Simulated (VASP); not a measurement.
# LiH (C2/m) in VASP: single point with PBE

Aim: the single point of LiH with PBE.

Everything below comes from runs of VASP 6.6.1. Logs are shortened: lines on timing, memory, paths and dates and some standing lists are left out, and cuts for length are marked.

## 1. The cell of the first run

The structure is monoclinic, space group C2/m (No. 12). The conventional cell has a = 4.912 Å, b = 2.836 Å, c = 2.880 Å, α = 90.00°, β = 125.26°, γ = 90.00°. Li (site symmetry 2/m) has 6 H at 2.01 to 2.02 Å within 2.7 Å. H (site symmetry 2/m) has 6 Li at 2.01 to 2.02 Å within 2.7 Å.

## 2. Single point, PBE

Input file INCAR:

```
ALGO     = Normal         # electronic algorithm
EDIFF    = 1E-6           # SCF threshold, eV
ENCUT    = 750            # plane-wave cutoff, eV
GGA      = PE             # functional
GGA_COMPAT= F            
ISIF     = 2              # what is computed and relaxed
ISMEAR   = 0              # smearing method
LASPH    = T              # aspherical terms in the spheres
LCHARG   = F              # write CHGCAR
LREAL    = F              # projectors in reciprocal space
LWAVE    = F              # write WAVECAR
NBANDS   = 9              # bands
NELM     = 120            # most SCF steps
PREC     = Accurate       # precision mode
SIGMA    = 0.01           # smearing width, eV
```

Input file KPOINTS:

```
k-points
0
Gamma
  7 7 7
```

Input file POSCAR:

```
LiH
1.0
    0.0077376588      2.0132349908      1.9977147189
    2.0132349908      0.0077376588      1.9977147189
    2.0367195634      2.0367195634     -0.0157469138
Li H
1 1
Direct
    0.0000000000      0.0000000000      0.0000000000
    0.5000000000      0.5000000000      0.5000000000
```

Potentials or basis: VASP PAW PBE potentials, release 64 (Li_sv, H).

The run is started by

```bash
$ cat potpaw_PBE.64/Li_sv/POTCAR potpaw_PBE.64/H/POTCAR > POTCAR
$ mpirun -np 1 vasp_std > vasp.out
```

OUTCAR:

```text
EDIFF = 1E-6
   ENCUT = 750
   GGA = PE
   ISIF = 2
   ISMEAR = 0
   LASPH = T
   LREAL = F
   NELM = 120
   PREC = Accurate

 ion  position               nearest neighbor table
   1  0.000  0.000  0.000-
   2  0.500  0.500  0.500-

  LATTYP: Found a base centered monoclinic cell.
 ALAT       =     4.9124451441
 B/A-ratio  =     0.5773502692
 C/A-ratio  =     0.5863474072
 COS(beta)  =    -0.5773502692

  Lattice vectors:

 A1 = (  -0.0077376588,  -2.0132349908,  -1.9977147189)
 A2 = (  -2.0132349908,  -0.0077376588,  -1.9977147189)
 A3 = (   2.0367195634,   2.0367195634,  -0.0157469138)

Analysis of symmetry for initial positions (statically):
=====================================================================
 Subroutine PRICEL returns:
 Original cell was already a primitive cell.

 Routine SETGRP: Setting up the symmetry group for a
 base centered monoclinic supercell.

 Subroutine GETGRP returns: Found  4 space group operations
 (whereof  4 operations were pure point group operations)
 out of a pool of  4 trial point group operations.

The static configuration has the point symmetry C_2h.

Analysis of symmetry for dynamics (positions and initial velocities):
=====================================================================
 Subroutine PRICEL returns:
 Original cell was already a primitive cell.

 Routine SETGRP: Setting up the symmetry group for a
 base centered monoclinic supercell.

 Subroutine GETGRP returns: Found  4 space group operations
 (whereof  4 operations were pure point group operations)
 out of a pool of  4 trial point group operations.

The dynamic configuration has the point symmetry C_2h.

 Subroutine INISYM returns: Found  4 space group operations
 (whereof  4 operations are pure point group operations),
 and found     1 'primitive' translations

----------------------------------------------------------------------------------------

                                     Primitive cell

  volume of cell :      16.3837

  direct lattice vectors                    reciprocal lattice vectors
     0.007737659  2.013234991  1.997714719    -0.248350942  0.250278492  0.249310991
     2.013234991  0.007737659  1.997714719     0.250278492 -0.248350942  0.249310991
     2.036719563  2.036719563 -0.015746914     0.244536482  0.244536482 -0.247383441

  length of vectors
     2.836201526  2.836201526  2.880399473     0.431825757  0.431825757  0.425199658

  position of ions in fractional coordinates (direct lattice)
     0.000000000  0.000000000  0.000000000
     0.500000000  0.500000000  0.500000000

  ion indices of the primitive-cell ions
   primitive index   ion index
                 1           1
                 2           2

----------------------------------------------------------------------------------------

 KPOINTS: k-points

Automatic generation of k-mesh.
 Grid dimensions read from file:
 generate k-points for:    7    7    7

 Generating k-lattice:

  Cartesian coordinates                     Fractional coordinates (reciprocal lattice)
    -0.035478706  0.035754070  0.035615856     0.142857143  0.000000000  0.000000000
     0.035754070 -0.035478706  0.035615856     0.000000000  0.142857143  0.000000000
     0.034933783  0.034933783 -0.035340492     0.000000000  0.000000000  0.142857143

  Length of vectors
     0.061689394  0.061689394  0.060742808

  Shift w.r.t. Gamma in fractional coordinates (k-lattice)
     0.000000000  0.000000000  0.000000000

 Subroutine IBZKPT returns following result:
 ===========================================

 Found    100 irreducible k-points:

 Following reciprocal coordinates:
            Coordinates               Weight
  0.000000  0.000000  0.000000      1.000000
  0.142857  0.000000  0.000000      4.000000
  0.285714 -0.000000  0.000000      4.000000
  0.428571 -0.000000  0.000000      4.000000
  0.142857  0.142857  0.000000      2.000000
  0.285714  0.142857  0.000000      4.000000
[... 16 lines left out ...]
 -0.142857 -0.000000  0.142857      4.000000
  0.142857  0.142857  0.142857      2.000000
 [... further k-points ...]
   k-points           NKPTS =    100   k-points in BZ     NKDIM =    100   number of bands    NBANDS=      9
   number of dos      NEDOS =    301   number of ions     NIONS =      2
   total plane-waves  NPLWV =  21952
   dimension x,y,z NGX =    28 NGY =   28 NGZ =   28
   dimension x,y,z NGXF=    56 NGYF=   56 NGZF=   56
   ions per type =               1   1
   NGX,Y,Z   is equivalent  to a cutoff of  16.41, 16.41, 16.16 a.u.
   NGXF,Y,Z  is equivalent  to a cutoff of  32.82, 32.82, 32.32 a.u.
 SYSTEM =  unknown system
   PREC   = accura    normal or accurate (medium, high low for compatibility)
   ISTART =      0    job   : 0-new  1-cont  2-samecut
   ICHARG =      2    charge: 1-file 2-atom 10-const
   ISPIN  =      1    spin polarized calculation?
   LNONCOLLINEAR =      F non collinear calculations
   LSORBIT =      F    spin-orbit coupling
   LASPH  =      T    aspherical Exc in radial PAW
   ENCUT  =  750.0 eV  55.12 Ry    7.42 a.u.   6.33  6.33  6.43*2*pi/ulx,y,z
   NELM   =    120;   NELMIN=  2; NELMDL= -5     # of ELM steps
   EDIFF  = 0.1E-05   stopping-criterion for ELM
   LREAL  =      F    real-space projection
   EDIFFG = 0.1E-04   stopping-criterion for IOM
   NSW    =      0    number of steps for IOM
   IBRION =     -1    ionic relax: 0-MD 1-quasi-New 2-CG
   NFREE  =      0    steps in history (QN), initial steepest desc. (CG)
   ISIF   =      2    stress and relaxation
   ISYM   =      2    0-nonsym 1-usesym 2-fastsym
   POTIM  = 0.5000    time-step for ionic-motion
   TEBEG  =    0.0;   TEEND  =   0.0 temperature during run
   PSTRESS=    0.0 pullay stress
   NELECT =       4.0000    total number of electrons
   NUPDOWN=      -1.0000    fix difference up-down
   EMIN   =  10.00;   EMAX   =-10.00  energy-range for DOS
   EFERMI =   0.00;   METHOD = LEGACY
   ISMEAR =     0;   SIGMA  =   0.01  broadening in eV -4-tet -1-fermi 0-gaus
   EFERMI_NEDOS =   21; number of points for ismear=-14 and -15
   IALGO  =     38    algorithm
   IMIX   =      4    mixing-type and parameters
     AMIX     =   0.40;   BMIX     =  1.00
     AMIX_MAG =   1.60;   BMIX_MAG =  1.00
  volume/ion in A,a.u.               =       8.19        55.28
  Fermi-wavevector in a.u.,A,eV,Ry     =   1.023193  1.933554 14.244263  1.046924
  Thomas-Fermi vector in A             =   2.156913
   LORBIT       =      0    0 simple, 1 ext, 2 COOP (PROOUT), +10 PAW based schemes
   GGA     = PE    functional components
   LHFCALC =     F    Hartree Fock is set to
   AEXX    =    0.0000 exact exchange contribution
   IVDW    =     0    specifies the selected vdW correction
   LEPSILON=     F    determine dielectric tensor
   LRPA    =     F    only Hartree local field effects (RPA)
 non-spin polarized calculation
 Gauss-broadening in eV      SIGMA  =   0.01
  energy-cutoff  :      750.00
  volume of cell :       16.38
 maximum number of plane-waves:       776
 NGX is ok and might be reduce to    28

 number of electron       4.0000000 magnetization

 Free energy of the ion-electron system (eV)
  ---------------------------------------------------
  ext. energy  EPLUGINS =         0.00000000
  ---------------------------------------------------
  free energy    TOTEN  =        -6.12511629 eV

  energy without entropy =       -6.12511629  energy(sigma->0) =       -6.12511629

 E-fermi :   0.1909     XC(G=0):  -8.4573

 val. band max:       -0.0597113268   @ k =  -0.4286   0.4286   0.0000
 cond. band min:       3.3372186214   @ k =  -0.4286   0.0000   0.4286
 fundamental gap:      3.3969299482
 Fermi energy:         0.1908796656

 k-point     1 :       0.0000    0.0000    0.0000
  band No.  band energies     occupation
      1     -44.2910      2.00000
      2      -5.3662      2.00000
      3      15.8580      0.00000
      4      17.4154      0.00000
      5      17.7792      0.00000
      6      17.9670      0.00000
      7      22.0403      0.00000
      8      22.5356      0.00000
      9      22.6696      0.00000

 k-point     2 :       0.1429    0.0000    0.0000
  band No.  band energies     occupation
      1     -44.2827      2.00000
      2      -5.0044      2.00000
      3      13.2827      0.00000
      4      16.1161      0.00000
      5      16.8064      0.00000
      6      17.1560      0.00000
      7      22.0280      0.00000
      8      23.4652      0.00000
      9      23.9022      0.00000

 k-point     3 :       0.2857   -0.0000    0.0000
  band No.  band energies     occupation
      1     -44.2639      2.00000
      2      -3.9855      2.00000
      3       8.6662      0.00000
      4      14.4488      0.00000
      5      16.1286      0.00000
      6      16.4566      0.00000
      7      20.9920      0.00000
      8      21.3468      0.00000
      9      23.8815      0.00000

 k-point     4 :       0.4286   -0.0000    0.0000
  band No.  band energies     occupation
      1     -44.2489      2.00000
      2      -2.7608      2.00000
      3       5.4346      0.00000
      4      13.5228      0.00000
      5      16.0776      0.00000
      6      16.3755      0.00000
      7      18.9220      0.00000
      8      19.3121      0.00000
      9      26.3570      0.00000
[... 205 lines left out ...]
 k-point    22 :      -0.2857    0.0000    0.1429
  band No.  band energies     occupation
      1     -44.2542      2.00000
      2      -3.2304      2.00000
      3       7.5389      0.00000
      4      10.6420      0.00000
      5      15.6854      0.00000
      6      16.5846      0.00000
      7      20.9121      0.00000
      8      24.3608      0.00000
      9      24.8771      0.00000

 k-point    23 :      -0.1429   -0.0000    0.1429
  band No.  band energies     occupation
      1     -44.2717      2.00000
      2      -4.4279      2.00000
      3      11.3824      0.00000
      4      12.1047      0.00000
      5      16.4325      0.00000
      6      18.3529      0.00000
      7      21.6531      0.00000
      8      22.4719      0.00000
      9      24.0619      0.00000

 k-point    24 :       0.1429    0.1429    0.1429
  band No.  band energies     occupation
      1     -44.2829      2.00000
      2      -5.0094      2.00000
      3      13.1515      0.00000
      4      16.1336      0.00000
      5      16.8730      0.00000
      6      17.2581      0.00000
      7      22.0747      0.00000
      8      23.5589      0.00000
      9      23.8808      0.00000

 [... further k-points ...]

------------------------ aborting loop because EDIFF is reached ----------------------------------------

  FORCE on cell =-STRESS in cart. coord.  units (eV):
  Direction    XX          YY          ZZ          XY          YZ          ZX
  --------------------------------------------------------------------------------------
  -------------------------------------------------------------------------------------
  Total       -0.1015280     -0.1015280     -0.0509385     -0.0748490      0.0394200      0.0394200
  in kB       -9.9285224     -9.9285224     -4.9813287     -7.3195530      3.8549174      3.8549169
  external PRESSURE =      -8.2794578 kB  Pullay stress =       0.0000000 kB

 VOLUME and BASIS-vectors are now :
 -----------------------------------------------------------------------------
  energy-cutoff  :      750.00
  volume of cell :       16.38
      direct lattice vectors                 reciprocal lattice vectors
     0.007737659  2.013234991  1.997714719    -0.248350942  0.250278492  0.249310991
     2.013234991  0.007737659  1.997714719     0.250278492 -0.248350942  0.249310991
     2.036719563  2.036719563 -0.015746914     0.244536482  0.244536482 -0.247383441

 POSITION                                       TOTAL-FORCE (eV/Angst)
 -----------------------------------------------------------------------------------
      0.00000      0.00000      0.00000         0.000000      0.000000     -0.000000
      2.02885      2.02885      1.98984        -0.000000     -0.000000      0.000000
 -----------------------------------------------------------------------------------
    total drift:                                0.000000      0.000000      0.000000

  FREE ENERGIE OF THE ION-ELECTRON SYSTEM (eV)
  ---------------------------------------------------
  free  energy   TOTEN  =        -6.1251162876 eV

  energy  without entropy=       -6.1251162876  energy(sigma->0) =       -6.12511629
```

Wall time 13 s (1 thread of Intel Xeon 8481C, shared host); peak memory 0.16 GiB.

What came out:

```
Free energy            : -6.1251 eV
Pressure               : -0.8 GPa
Band gap on the k mesh : 3.40 eV (least direct gap 3.46 eV)
```

Stress tensor (GPa, compression positive):
```
-0.99 -0.73  0.39
-0.73 -0.99  0.39
 0.39  0.39 -0.50
```

Levels at points of the mesh, in eV from the valence-band top:
```
           k point  band 1  band 2  band 3  band 4  band 5
(0.00, 0.00, 0.00)  -44.23   -5.31   15.92   17.48   17.84
```
